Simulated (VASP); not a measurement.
# Be64HC32 (a cell with a defect) in VASP: relaxation of the atoms with PBEsol

Aim: the relaxation of the atoms of Be64HC32 (a cell with a defect) with PBEsol.

All numbers are computed with VASP 6.6.1; they aren't measurements. Logs are shortened: lines on timing, memory, paths and dates and some standing lists are left out, and cuts for length are marked.

### Step 1. The cell of the first run

The cell holds a defect, 97 atoms: a = 8.621 Å, b = 8.621 Å, c = 8.621 Å, α = 90.00°, β = 90.00°, γ = 90.00°.

(Part 1 of 2 ends here.)

The PBEsol relaxation behind this (97 atoms in its input) took 6.8 min of wall time on 8 MPI ranks of Intel Xeon Platinum 8488C (Sapphire Rapids). The host was shared with other jobs, which can slow a run.
